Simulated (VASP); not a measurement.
# ZnCdSe4S2 (P-4) in VASP: a series of runs

ZnCdSe4S2 is run at these levels: PBE; tasks: single point.

Program: VASP 6.6.1. These are calculated values, not measurements. Logs are shortened: lines on timing, memory, paths and dates and some standing lists are left out, and cuts for length are marked.

## (1) The cell of the first run

It takes space group P-4 (No. 81, tetragonal). The conventional cell has a = 7.048 Å, b = 7.048 Å, c = 4.735 Å, α = 90.00°, β = 90.00°, γ = 90.00°. Within 3.4 Å of Zn (site symmetry -4) lie 4 Se at 2.57 Å. Within 3.6 Å of Cd (site symmetry -4) lie 4 Se at 2.74 Å and 4 S at 3.58 Å. Se (site symmetry 1) has 1 S at 2.24 Å and 1 Zn at 2.57 Å and 1 Cd at 2.74 Å within 3.0 Å. Within 3.0 Å of S (site symmetry 2) lie 2 Se at 2.24 Å.

## (2) Single point, PBE

File INCAR:

```
SYSTEM = ZnCdSe4S2
ALGO = Normal ; EDIFF = 1E-6
ENCUT = 500 ; GGA = PE
GGA_COMPAT = .FALSE. ; ISIF = 2
ISMEAR = 0 ; LASPH = .TRUE.
LCHARG = .FALSE. ; LREAL = .FALSE.
LWAVE = .FALSE. ; NBANDS = 40
NELM = 120 ; PREC = Accurate
SIGMA = 0.1
```

File KPOINTS:

```
k-points
0
G
  4 2 2
  0 0 0
```

File POSCAR:

```
ZnCdSe4S2
1.0
    0.0000000000      0.0000000000      4.7353245287
    7.0475526052      0.0000000000      0.0000000000
    0.0000000000      7.0475526052      0.0000000000
Zn Cd Se S
1 1 4 2
Direct
    0.0000000000      0.0000000000      0.0000000000
    0.0000000000      0.5000000000      0.5000000000
    0.1369533406      0.1768589626      0.6945749221
    0.1369533406      0.8231410374      0.3054250779
    0.8630466594      0.3054250779      0.1768589626
    0.8630466594      0.6945749221      0.8231410374
    0.8695248850      0.0000000000      0.5000000000
    0.1304751150      0.5000000000      1.0000000000
```

Potentials or basis: VASP PAW PBE potentials, release 64 (Zn, Cd, Se, S).

The run is started by

```sh
> cat potpaw_PBE.64/Zn/POTCAR potpaw_PBE.64/Cd/POTCAR potpaw_PBE.64/Se/POTCAR potpaw_PBE.64/S/POTCAR > POTCAR
> mpirun -np 1 vasp_std > vasp.out
```

OUTCAR:

```text
SYSTEM = ZnCdSe4S2
   EDIFF = 1E-6
   ENCUT = 500
   GGA = PE
   ISIF = 2
   ISMEAR = 0
   LASPH = .TRUE.
   LREAL = .FALSE.
   NELM = 120
   PREC = Accurate

 ion  position               nearest neighbor table
   1  0.000  0.000  0.000-   3 2.57   4 2.57   5 2.57   6 2.57
   2  0.000  0.500  0.500-   3 2.74   4 2.74   5 2.74   6 2.74
   3  0.137  0.177  0.695-   7 2.24   1 2.57   2 2.74
   4  0.137  0.823  0.305-   7 2.24   1 2.57   2 2.74
   5  0.863  0.305  0.177-   8 2.24   1 2.57   2 2.74
   6  0.863  0.695  0.823-   8 2.24   1 2.57   2 2.74
   7  0.870  0.000  0.500-   3 2.24   4 2.24
   8  0.130  0.500  0.000-   5 2.24   6 2.24

  LATTYP: Found a simple tetragonal cell.
 ALAT       =     7.0475526052
 C/A-ratio  =     0.6719104906

  Lattice vectors:

 A1 = (   7.0475526052,   0.0000000000,   0.0000000000)
 A2 = (   0.0000000000,   7.0475526052,   0.0000000000)
 A3 = (   0.0000000000,   0.0000000000,   4.7353245287)

Analysis of symmetry for initial positions (statically):
=====================================================================
 Subroutine PRICEL returns:
 Original cell was already a primitive cell.

 Routine SETGRP: Setting up the symmetry group for a
 simple tetragonal supercell.

 Subroutine GETGRP returns: Found  4 space group operations
 (whereof  4 operations were pure point group operations)
 out of a pool of 16 trial point group operations.

The static configuration has the point symmetry S_4 .

Analysis of symmetry for dynamics (positions and initial velocities):
=====================================================================
 Subroutine PRICEL returns:
 Original cell was already a primitive cell.

 Routine SETGRP: Setting up the symmetry group for a
 simple tetragonal supercell.

 Subroutine GETGRP returns: Found  4 space group operations
 (whereof  4 operations were pure point group operations)
 out of a pool of 16 trial point group operations.

The dynamic configuration has the point symmetry S_4 .

 Subroutine INISYM returns: Found  4 space group operations
 (whereof  4 operations are pure point group operations),
 and found     1 'primitive' translations

----------------------------------------------------------------------------------------

                                     Primitive cell

  volume of cell :     235.1941

  direct lattice vectors                    reciprocal lattice vectors
     0.000000000  0.000000000  4.735324529     0.000000000  0.000000000  0.211178768
     7.047552605  0.000000000  0.000000000     0.141893230  0.000000000  0.000000000
     0.000000000  7.047552605  0.000000000     0.000000000  0.141893230  0.000000000

  length of vectors
     4.735324529  7.047552605  7.047552605     0.211178768  0.141893230  0.141893230

  position of ions in fractional coordinates (direct lattice)
     0.000000000  0.000000000  0.000000000
     0.000000000  0.500000000  0.500000000
     0.136953341  0.176858963  0.694574922
     0.136953341  0.823141037  0.305425078
     0.863046659  0.305425078  0.176858963
     0.863046659  0.694574922  0.823141037
     0.869524885  0.000000000  0.500000000
     0.130475115  0.500000000  0.000000000

  ion indices of the primitive-cell ions
   primitive index   ion index
                 1           1
                 2           2
                 3           3
                 4           4
                 5           5
                 6           6
                 7           7
                 8           8

----------------------------------------------------------------------------------------

 KPOINTS: k-points

Automatic generation of k-mesh.
 Grid dimensions read from file:
 generate k-points for:    4    2    2

 Generating k-lattice:

  Cartesian coordinates                     Fractional coordinates (reciprocal lattice)
     0.000000000  0.000000000  0.052794692     0.250000000  0.000000000  0.000000000
     0.070946615  0.000000000  0.000000000     0.000000000  0.500000000  0.000000000
     0.000000000  0.070946615  0.000000000     0.000000000  0.000000000  0.500000000

  Length of vectors
     0.052794692  0.070946615  0.070946615

  Shift w.r.t. Gamma in fractional coordinates (k-lattice)
     0.000000000  0.000000000  0.000000000

 Subroutine IBZKPT returns following result:
 ===========================================

 Found      9 irreducible k-points:

 Following reciprocal coordinates:
            Coordinates               Weight
  0.000000  0.000000  0.000000      1.000000
  0.250000  0.000000  0.000000      2.000000
  0.500000  0.000000  0.000000      1.000000
  0.000000  0.500000  0.000000      2.000000
  0.250000  0.500000  0.000000      4.000000
  0.500000  0.500000  0.000000      2.000000
  0.000000  0.500000  0.500000      1.000000
  0.250000  0.500000  0.500000      2.000000
  0.500000  0.500000  0.500000      1.000000
   k-points           NKPTS =      9   k-points in BZ     NKDIM =      9   number of bands    NBANDS=     40
   number of dos      NEDOS =    301   number of ions     NIONS =      8
   total plane-waves  NPLWV = 104976
   dimension x,y,z NGX =    36 NGY =   54 NGZ =   54
   dimension x,y,z NGXF=    72 NGYF=  108 NGZF=  108
   ions per type =               1   1   4   2
   NGX,Y,Z   is equivalent  to a cutoff of  12.64, 12.74, 12.74 a.u.
   NGXF,Y,Z  is equivalent  to a cutoff of  25.28, 25.48, 25.48 a.u.
 SYSTEM =  ZnCdSe4S2
   PREC   = accura    normal or accurate (medium, high low for compatibility)
   ISTART =      0    job   : 0-new  1-cont  2-samecut
   ICHARG =      2    charge: 1-file 2-atom 10-const
   ISPIN  =      1    spin polarized calculation?
   LNONCOLLINEAR =      F non collinear calculations
   LSORBIT =      F    spin-orbit coupling
   LASPH  =      T    aspherical Exc in radial PAW
   ENCUT  =  500.0 eV  36.75 Ry    6.06 a.u.   8.63 12.85 12.85*2*pi/ulx,y,z
   NELM   =    120;   NELMIN=  2; NELMDL= -5     # of ELM steps
   EDIFF  = 0.1E-05   stopping-criterion for ELM
   LREAL  =      F    real-space projection
   EDIFFG = 0.1E-04   stopping-criterion for IOM
   NSW    =      0    number of steps for IOM
   IBRION =     -1    ionic relax: 0-MD 1-quasi-New 2-CG
   NFREE  =      0    steps in history (QN), initial steepest desc. (CG)
   ISIF   =      2    stress and relaxation
   ISYM   =      2    0-nonsym 1-usesym 2-fastsym
   POTIM  = 0.5000    time-step for ionic-motion
   TEBEG  =    0.0;   TEEND  =   0.0 temperature during run
   PSTRESS=    0.0 pullay stress
   NELECT =      60.0000    total number of electrons
   NUPDOWN=      -1.0000    fix difference up-down
   EMIN   =  10.00;   EMAX   =-10.00  energy-range for DOS
   EFERMI =   0.00;   METHOD = LEGACY
   ISMEAR =     0;   SIGMA  =   0.10  broadening in eV -4-tet -1-fermi 0-gaus
   EFERMI_NEDOS =   21; number of points for ismear=-14 and -15
   IALGO  =     38    algorithm
   IMIX   =      4    mixing-type and parameters
     AMIX     =   0.40;   BMIX     =  1.00
     AMIX_MAG =   1.60;   BMIX_MAG =  1.00
  volume/ion in A,a.u.               =      29.40       198.40
  Fermi-wavevector in a.u.,A,eV,Ry     =   1.038285  1.962074 14.667558  1.078035
  Thomas-Fermi vector in A             =   2.172762
   LORBIT       =      0    0 simple, 1 ext, 2 COOP (PROOUT), +10 PAW based schemes
   GGA     = PE    functional components
   LHFCALC =     F    Hartree Fock is set to
   AEXX    =    0.0000 exact exchange contribution
   IVDW    =     0    specifies the selected vdW correction
   LEPSILON=     F    determine dielectric tensor
   LRPA    =     F    only Hartree local field effects (RPA)
 non-spin polarized calculation
 Gauss-broadening in eV      SIGMA  =   0.10
  energy-cutoff  :      500.00
  volume of cell :      235.19
 maximum number of plane-waves:      6000
 NGX is ok and might be reduce to    36
   NGX = 17   NGY = 25   NGZ = 25

 number of electron      60.0000001 magnetization

 Free energy of the ion-electron system (eV)
  ---------------------------------------------------
  ext. energy  EPLUGINS =         0.00000000
  ---------------------------------------------------
  free energy    TOTEN  =       -24.82231491 eV

  energy without entropy =      -24.82231023  energy(sigma->0) =      -24.82231257

 E-fermi :   1.4131     XC(G=0):  -8.1632

 val. band max:        1.1303365814   @ k =   0.0000   0.0000   0.0000
 cond. band min:       1.6840298611   @ k =   0.0000   0.0000   0.0000
 fundamental gap:      0.5536932797
 Fermi energy:         1.4131347755

 k-point     1 :       0.0000    0.0000    0.0000
  band No.  band energies     occupation
      1     -13.8778      2.00000
      2     -13.3012      2.00000
      3     -11.5894      2.00000
      4     -11.5894      2.00000
      5      -9.5951      2.00000
      6      -8.9037      2.00000
[... 32 lines left out ...]
     39       6.1051      0.00000
     40       6.3370      0.00000

 k-point     2 :       0.2500    0.0000    0.0000
  band No.  band energies     occupation
      1     -13.8386      2.00000
      2     -13.2683      2.00000
      3     -11.5660      2.00000
      4     -11.5660      2.00000
      5      -9.6637      2.00000
      6      -8.9503      2.00000
[... 32 lines left out ...]
     39       6.2769      0.00000
     40       6.2769      0.00000

 k-point     3 :       0.5000    0.0000    0.0000
  band No.  band energies     occupation
      1     -13.7981      2.00000
      2     -13.2346      2.00000
      3     -11.5423      2.00000
      4     -11.5423      2.00000
      5      -9.7346      2.00000
      6      -8.9997      2.00000
[... 208 lines left out ...]
  band No.  band energies     occupation
      1     -13.5289      2.00000
      2     -13.5289      2.00000
      3     -11.8028      2.00000
      4     -11.6103      2.00000
      5      -9.1717      2.00000
      6      -9.1717      2.00000
[... 32 lines left out ...]
     39       6.8620      0.00000
     40       6.8620      0.00000

 k-point     9 :       0.5000    0.5000    0.5000
  band No.  band energies     occupation
      1     -13.4919      2.00000
      2     -13.4919      2.00000
      3     -11.7754      2.00000
      4     -11.5880      2.00000
      5      -9.2421      2.00000
      6      -9.2421      2.00000
[... 32 lines left out ...]
     39       7.0863      0.00000
     40       7.0863      0.00000

------------------------ aborting loop because EDIFF is reached ----------------------------------------

  FORCE on cell =-STRESS in cart. coord.  units (eV):
  Direction    XX          YY          ZZ          XY          YZ          ZX
  --------------------------------------------------------------------------------------
  -------------------------------------------------------------------------------------
  Total        0.2402284      0.2402284      0.3324487     -0.0000000      0.0000000      0.0000000
  in kB        1.6364720      1.6364720      2.2646904     -0.0000002      0.0000000      0.0000000
  external PRESSURE =       1.8458781 kB  Pullay stress =       0.0000000 kB

 VOLUME and BASIS-vectors are now :
 -----------------------------------------------------------------------------
  energy-cutoff  :      500.00
  volume of cell :      235.19
      direct lattice vectors                 reciprocal lattice vectors
     0.000000000  0.000000000  4.735324529     0.000000000  0.000000000  0.211178768
     7.047552605  0.000000000  0.000000000     0.141893230  0.000000000  0.000000000
     0.000000000  7.047552605  0.000000000     0.000000000  0.141893230  0.000000000

 POSITION                                       TOTAL-FORCE (eV/Angst)
 -----------------------------------------------------------------------------------
      0.00000      0.00000      0.00000         0.000000      0.000000      0.000000
      3.52378      3.52378      0.00000         0.000000      0.000000      0.000000
      1.24642      4.89505      0.64852        -0.049023     -0.023718      0.078585
      5.80113      2.15250      0.64852         0.049023      0.023718      0.078585
      2.15250      1.24642      4.08681         0.023718     -0.049023     -0.078585
      4.89505      5.80113      4.08681        -0.023718      0.049023     -0.078585
      0.00000      3.52378      4.11748         0.000000     -0.000000     -0.064798
      3.52378      0.00000      0.61784         0.000000      0.000000      0.064798
 -----------------------------------------------------------------------------------
    total drift:                               -0.000000     -0.000000     -0.000000

  FREE ENERGIE OF THE ION-ELECTRON SYSTEM (eV)
  ---------------------------------------------------
  free  energy   TOTEN  =       -24.8223149115 eV

  energy  without entropy=      -24.8223102334  energy(sigma->0) =      -24.82231257
```

It took 97 s on 1 thread of Intel Xeon 8481C, shared host; peak memory 0.36 GiB.

Results:

```yaml
Free_energy: -24.8223 eV
Pressure: 0.2 GPa
Largest_force: 0.096 eV/Å
Band_gap_on_the_k_mesh: 0.55 eV
```

Forces in eV/Å, atoms in the order of the input:
```
Zn   0.000  0.000  0.000
Cd   0.000  0.000  0.000
Se  -0.049 -0.024  0.079
Se   0.049  0.024  0.079
Se   0.024 -0.049 -0.079
Se  -0.024  0.049 -0.079
S    0.000  0.000 -0.065
S    0.000  0.000  0.065
```

Caveat: the k points lie up to 0.45 Å⁻¹ apart. A k mesh can miss the band edges.

[end of part 1 of 2]
